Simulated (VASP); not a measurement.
# PdSeO in VASP: notebook

Aim: see how the results for PdSeO move with the level of theory and the settings. Levels: PBE, PBEsol, LDA. Tasks: relaxation of cell and atoms.

Everything below comes from runs of VASP 6.6.1. Logs are shortened: lines on timing, memory, paths and dates and some standing lists are left out, and cuts for length are marked.

## Step 1: The cell of the first run

The cell holds a slab with vacuum, 3 atoms: a = 3.416 Å, b = 3.416 Å, c = 18.000 Å, α = 90.00°, β = 90.00°, γ = 120.00°.

## Step 2: Relaxation of cell and atoms, PBE

INCAR

```
  PREC = Accurate
  ENCUT = 700
  EDIFF = 1E-7
  ISMEAR = -1
  SIGMA = 0.02
  LREAL = False
  LASPH = True
  NELM = 120
  ALGO = Normal
  ISIF = 3
  LWAVE = False
  LCHARG = False
  LDIPOL = True
  IDIPOL = 3
  DIPOL = 0.5 0.5 0.500
  GGA = PE
  IBRION = 2
  NSW = 80
  EDIFFG = -0.005
  GGA_COMPAT = False
  NELMIN = 4
  NELMDL = -8
  LATTICE_CONSTRAINTS = .TRUE. .TRUE. .FALSE.
```

KPOINTS

```
Automatic mesh
0
Gamma
  12 12 1
```

POSCAR

```
PdSeO
1.0
    3.4162949300      0.0000000000      0.0000000000
   -1.7081474650      2.9585981962      0.0000000000
    0.0000000000      0.0000000000     18.0000000000
Pd O Se
1 1 1
Direct
    0.0000000000      0.0000000000      0.5000000000
    0.3333333333      0.6666666667      0.5771205859
    0.6666666667      0.3333333333      0.4228794141
```

Potentials or basis: VASP PAW PBE potentials, release 64 (Pd, O, Se).

Command:

```console
$ cat potpaw_PBE.64/Pd/POTCAR potpaw_PBE.64/O/POTCAR potpaw_PBE.64/Se/POTCAR > POTCAR
$ mpirun -np 1 vasp_std > vasp.out
```

OUTCAR:

```text
PREC = Accurate
   ENCUT = 700
   EDIFF = 1E-7
   ISMEAR = -1
   LREAL = False
   LASPH = True
   NELM = 120
   ISIF = 3
   GGA = PE
   IBRION = 2
   NSW = 80
   EDIFFG = -0.005
   NELMIN = 4
   NELMDL = -8

 ion  position               nearest neighbor table
   1  0.000  0.000  0.500-   2 2.41   3 2.41   3 2.41   2 2.41   3 2.41   2 2.41
   2  0.333  0.667  0.577-   1 2.41   1 2.41   1 2.41
   3  0.667  0.333  0.423-   1 2.41   1 2.41   1 2.41

  LATTYP: Found a hexagonal cell.
 ALAT       =     3.4162949300
 C/A-ratio  =     5.2688659407

  Lattice vectors:

 A1 = (   3.4162949300,   0.0000000000,   0.0000000000)
 A2 = (  -1.7081474650,   2.9585981962,   0.0000000000)
 A3 = (   0.0000000000,   0.0000000000,  18.0000000000)

Analysis of symmetry for initial positions (statically):
=====================================================================
 Subroutine PRICEL returns:
 Original cell was already a primitive cell.

 Routine SETGRP: Setting up the symmetry group for a
 hexagonal supercell.

 Subroutine GETGRP returns: Found  6 space group operations
 (whereof  6 operations were pure point group operations)
 out of a pool of 24 trial point group operations.

The static configuration has the point symmetry C_3v.

Analysis of symmetry for dynamics (positions and initial velocities):
=====================================================================
 Subroutine PRICEL returns:
 Original cell was already a primitive cell.

 Routine SETGRP: Setting up the symmetry group for a
 hexagonal supercell.

 Subroutine GETGRP returns: Found  6 space group operations
 (whereof  6 operations were pure point group operations)
 out of a pool of 24 trial point group operations.

The dynamic configuration has the point symmetry C_3v.

 Subroutine INISYM returns: Found  6 space group operations
 (whereof  6 operations are pure point group operations),
 and found     1 'primitive' translations

----------------------------------------------------------------------------------------

                                     Primitive cell

  volume of cell :     181.9340

  direct lattice vectors                    reciprocal lattice vectors
     3.416294930  0.000000000  0.000000000     0.292714774  0.168998954  0.000000000
    -1.708147465  2.958598196  0.000000000     0.000000000  0.337997908  0.000000000
     0.000000000  0.000000000 18.000000000     0.000000000  0.000000000  0.055555556

  length of vectors
     3.416294930  3.416294930 18.000000000     0.337997908  0.337997908  0.055555556

  position of ions in fractional coordinates (direct lattice)
     0.000000000  0.000000000  0.500000000
     0.333333333  0.666666667  0.577120586
     0.666666667  0.333333333  0.422879414

  ion indices of the primitive-cell ions
   primitive index   ion index
                 1           1
                 2           2
                 3           3

----------------------------------------------------------------------------------------

 KPOINTS: Automatic mesh

Automatic generation of k-mesh.
 Grid dimensions read from file:
 generate k-points for:   12   12    1

 Generating k-lattice:

  Cartesian coordinates                     Fractional coordinates (reciprocal lattice)
     0.024392898  0.014083246  0.000000000     0.083333333 -0.000000000  0.000000000
     0.000000000  0.028166492  0.000000000     0.000000000  0.083333333  0.000000000
     0.000000000  0.000000000  0.055555556     0.000000000  0.000000000  1.000000000

  Length of vectors
     0.028166492  0.028166492  0.055555556

  Shift w.r.t. Gamma in fractional coordinates (k-lattice)
     0.000000000  0.000000000  0.000000000

 Subroutine IBZKPT returns following result:
 ===========================================

 Found     19 irreducible k-points:

 Following reciprocal coordinates:
            Coordinates               Weight
  0.000000  0.000000  0.000000      1.000000
  0.083333  0.000000  0.000000      6.000000
  0.166667  0.000000  0.000000      6.000000
  0.250000  0.000000  0.000000      6.000000
  0.333333  0.000000  0.000000      6.000000
  0.416667  0.000000  0.000000      6.000000
[... 11 lines left out ...]
  0.333333  0.250000  0.000000     12.000000
  0.333333  0.333333  0.000000      2.000000
   k-points           NKPTS =     19   k-points in BZ     NKDIM =     19   number of bands    NBANDS=     15
   number of dos      NEDOS =    301   number of ions     NIONS =      3
   total plane-waves  NPLWV = 144000
   dimension x,y,z NGX =    30 NGY =   30 NGZ =  160
   dimension x,y,z NGXF=    60 NGYF=   60 NGZF=  320
   ions per type =               1   1   1
   NGX,Y,Z   is equivalent  to a cutoff of  14.60, 14.60, 14.78 a.u.
   NGXF,Y,Z  is equivalent  to a cutoff of  29.20, 29.20, 29.55 a.u.
 SYSTEM =  unknown system
   PREC   = accura    normal or accurate (medium, high low for compatibility)
   ISTART =      0    job   : 0-new  1-cont  2-samecut
   ICHARG =      2    charge: 1-file 2-atom 10-const
   ISPIN  =      1    spin polarized calculation?
   LNONCOLLINEAR =      F non collinear calculations
   LSORBIT =      F    spin-orbit coupling
   LASPH  =      T    aspherical Exc in radial PAW
   ENCUT  =  700.0 eV  51.45 Ry    7.17 a.u.   7.37  7.37 38.83*2*pi/ulx,y,z
   NELM   =    120;   NELMIN=  4; NELMDL= -8     # of ELM steps
   EDIFF  = 0.1E-06   stopping-criterion for ELM
   LREAL  =      F    real-space projection
   EDIFFG = -.5E-02   stopping-criterion for IOM
   NSW    =     80    number of steps for IOM
   IBRION =      2    ionic relax: 0-MD 1-quasi-New 2-CG
   NFREE  =      1    steps in history (QN), initial steepest desc. (CG)
   ISIF   =      3    stress and relaxation
   ISYM   =      2    0-nonsym 1-usesym 2-fastsym
   POTIM  = 0.5000    time-step for ionic-motion
   TEBEG  =    0.0;   TEEND  =   0.0 temperature during run
   PSTRESS=    0.0 pullay stress
   NELECT =      22.0000    total number of electrons
   NUPDOWN=      -1.0000    fix difference up-down
   EMIN   =  10.00;   EMAX   =-10.00  energy-range for DOS
   EFERMI =   0.00;   METHOD = LEGACY
   ISMEAR =    -1;   SIGMA  =   0.02  broadening in eV -4-tet -1-fermi 0-gaus
   EFERMI_NEDOS =   21; number of points for ismear=-14 and -15
   IALGO  =     38    algorithm
   IMIX   =      4    mixing-type and parameters
     AMIX     =   0.40;   BMIX     =  1.00
     AMIX_MAG =   1.60;   BMIX_MAG =  1.00
  volume/ion in A,a.u.               =      60.64       409.25
  Fermi-wavevector in a.u.,A,eV,Ry     =   0.809551  1.529830  8.916898  0.655374
  Thomas-Fermi vector in A             =   1.918563
   LORBIT       =      0    0 simple, 1 ext, 2 COOP (PROOUT), +10 PAW based schemes
   GGA     = PE    functional components
   LHFCALC =     F    Hartree Fock is set to
   AEXX    =    0.0000 exact exchange contribution
   IVDW    =     0    specifies the selected vdW correction
   LEPSILON=     F    determine dielectric tensor
   LRPA    =     F    only Hartree local field effects (RPA)
 conjugate gradient relaxation of ions
 non-spin polarized calculation
  energy-cutoff  :      700.00
  volume of cell :      181.93
 maximum number of plane-waves:      7739
 NGX is ok and might be reduce to    30
   NGX = 15   NGY = 15   NGZ = 77

 dipolmoment           0.000000      0.000000     -0.000000 electrons x Angstroem

--------------------------------------- Ionic step        1  -------------------------------------------

 number of electron      21.9999998 magnetization

 Free energy of the ion-electron system (eV)
  ---------------------------------------------------
  ext. energy  EPLUGINS =         0.00000000
  ---------------------------------------------------
  free energy    TOTEN  =       -13.27035133 eV

  energy without entropy =      -13.27035133  energy(sigma->0) =      -13.27035133

------------------------ aborting loop because EDIFF is reached ----------------------------------------

  FORCE on cell =-STRESS in cart. coord.  units (eV):
  Direction    XX          YY          ZZ          XY          YZ          ZX
  --------------------------------------------------------------------------------------
  -------------------------------------------------------------------------------------
  Total       -1.7755975     -1.7755975     -4.3784043      0.0000000      0.0000000      0.0000000
  in kB      -15.6365612    -15.6365612    -38.5578306      0.0000000      0.0000000      0.0000000
  external PRESSURE =     -23.2769843 kB  Pullay stress =       0.0000000 kB
[... 92 lines left out ...]
  FREE ENERGIE OF THE ION-ELECTRON SYSTEM (eV)
  ---------------------------------------------------
  free  energy   TOTEN  =       -13.9607199799 eV

  energy  without entropy=      -13.9606465026  energy(sigma->0) =      -13.96068324

[... ionic steps 4 to 17 ...]

--------------------------------------- Ionic step       18  -------------------------------------------

 number of electron      21.9999998 magnetization

------------------------ aborting loop because EDIFF is reached ----------------------------------------

  FORCE on cell =-STRESS in cart. coord.  units (eV):
  Direction    XX          YY          ZZ          XY          YZ          ZX
  --------------------------------------------------------------------------------------
  -------------------------------------------------------------------------------------
  Total        0.0181225      0.0181225     -0.0248878      0.0000000     -0.0000000      0.0000000
  in kB        0.1592104      0.1592104     -0.2186445      0.0000000     -0.0000000      0.0000000
  external PRESSURE =       0.0332588 kB  Pullay stress =       0.0000000 kB
[... 59 lines left out ...]
  energy  without entropy=      -14.0490854958  energy(sigma->0) =      -14.04908610

--------------------------------------- Ionic step       20  -------------------------------------------

 number of electron      21.9999998 magnetization

 dipolmoment           0.000000      0.000000      0.151793 electrons x Angstroem

 Free energy of the ion-electron system (eV)
  ---------------------------------------------------
  ext. energy  EPLUGINS =         0.00000000
  ---------------------------------------------------
  free energy    TOTEN  =       -14.04908668 eV

  energy without entropy =      -14.04908549  energy(sigma->0) =      -14.04908609

 E-fermi :  -3.2792     XC(G=0):  -3.4451

 val. band max:       -3.5102220904   @ k =   0.1667   0.0833   0.0000
 cond. band min:      -3.0934463125   @ k =   0.3333   0.3333   0.0000
 fundamental gap:      0.4167757779
 Fermi energy:        -3.2791980515

 k-point     1 :       0.0000    0.0000    0.0000
  band No.  band energies     occupation
      1     -20.3015      2.00000
      2     -17.2733      2.00000
      3      -8.6897      2.00000
      4      -8.6897      2.00000
      5      -8.5046      2.00000
      6      -6.3543      2.00000
      7      -6.3543      2.00000
      8      -5.2263      2.00000
      9      -3.9006      2.00000
     10      -3.9006      2.00000
     11      -3.8392      2.00000
     12      -0.9260      0.00000
     13      -0.9260      0.00000
     14       0.8790      0.00000
     15       2.2403      0.00000
[... 309 lines left out ...]
      1     -19.9403      2.00000
      2     -16.2558      2.00000
      3      -9.0273      2.00000
      4      -8.1054      2.00000
      5      -7.7143      2.00000
      6      -7.2774      2.00000
      7      -6.6514      2.00000
      8      -6.4008      2.00000
      9      -5.0226      2.00000
     10      -4.9482      2.00000
     11      -4.1241      2.00000
     12      -3.0934      0.00019
     13      -1.3741      0.00000
     14       3.9654      0.00000
     15       4.6229      0.00000

------------------------ aborting loop because EDIFF is reached ----------------------------------------

 vacuum level on the upper side and lower side of the slab       (xc-potential included)         1.299        -1.333

  FORCE on cell =-STRESS in cart. coord.  units (eV):
  Direction    XX          YY          ZZ          XY          YZ          ZX
  --------------------------------------------------------------------------------------
  -------------------------------------------------------------------------------------
  Total       -0.0129195     -0.0129195     -0.0350986     -0.0000000      0.0000000      0.0000000
  in kB       -0.1133958     -0.1133958     -0.3080632     -0.0000000      0.0000000      0.0000000
  external PRESSURE =      -0.1782849 kB  Pullay stress =       0.0000000 kB

 VOLUME and BASIS-vectors are now :
 -----------------------------------------------------------------------------
  energy-cutoff  :      700.00
  volume of cell :      182.54
      direct lattice vectors                 reciprocal lattice vectors
     3.421989225  0.000000000  0.000000000     0.292227688  0.168717734  0.000000000
    -1.710994612  2.963529600  0.000000000    -0.000000000  0.337435469  0.000000000
     0.000000000  0.000000000 18.000000000     0.000000000  0.000000000  0.055555556
[... 9 lines left out ...]
  FREE ENERGIE OF THE ION-ELECTRON SYSTEM (eV)
  ---------------------------------------------------
  free  energy   TOTEN  =       -14.0490866824 eV

  energy  without entropy=      -14.0490854906  energy(sigma->0) =      -14.04908609

 reached required accuracy - stopping structural energy minimisation

 vacuum level on the upper side and lower side of the slab         4.242         1.542
```

Run time: 20 min. Hardware: 1 thread of AMD EPYC 7R13 (Zen 3), shared host; peak memory 0.45 GiB.

Results:

```yaml
Free_energy: -14.0491 eV
Relaxed_cell: a = 3.422 Å, b = 3.422 Å, c = 18.000 Å, α = 90.00°, β = 90.00°, γ = 120.00°
Space_group_after_relaxing_to_0.1_Å: P3m1 (No. 156)
Energy_gained_by_relaxing: 259.6 meV/atom
Ionic_steps: 20
Largest_force_after_relaxing: 0.005 eV/Å
Band_gap_on_the_k_mesh: 0.42 eV (least direct gap 0.98 eV)
```

Forces on the atoms (eV/Å):
```
Pd   0.000  0.000  0.001
O    0.000  0.000 -0.005
Se   0.000  0.000  0.004
```

The path:
```csv
step,energy change (eV),largest force (eV/Å),pressure (GPa),volume (Å³)
1,0.0000,3.0680,-2.33,181.93
2,-0.6643,1.0128,-0.98,171.69
3,-0.6904,0.6731,-0.39,169.51
4,-0.7161,0.3126,0.25,169.57
5,-0.7235,0.1445,0.84,169.62
6,-0.7372,0.1673,0.70,171.38
7,-0.7657,0.2576,0.33,176.73
8,-0.7632,0.5227,-0.30,187.67
9,-0.7746,0.3658,0.03,181.65
10,-0.7779,0.1161,-0.07,182.04
11,-0.7783,0.0633,-0.12,182.23
12,-0.7785,0.0302,-0.02,181.89
13,-0.7785,0.0200,0.01,181.78
14,-0.7785,0.0238,0.00,181.82
15,-0.7786,0.0194,0.00,181.89
16,-0.7786,0.0136,0.00,182.10
17,-0.7787,0.0352,0.00,182.51
18,-0.7787,0.0260,0.00,182.37
19,-0.7787,0.0058,-0.02,182.56
20,-0.7787,0.0046,-0.02,182.54
```

Final structure:
```
Pd O Se
1.0
     3.42199    0.00000    0.00000
    -1.71099    2.96353    0.00000
     0.00000    0.00000   18.00000
Pd O Se
1 1 1
Direct
  0.00000 0.00000 0.50804
  0.33333 0.66667 0.56000
  0.66667 0.33333 0.43196
```

Caveat: the relaxation moved the vacuum too, so the length across it says nothing of the material.

(Continued in part 2 of 2.)
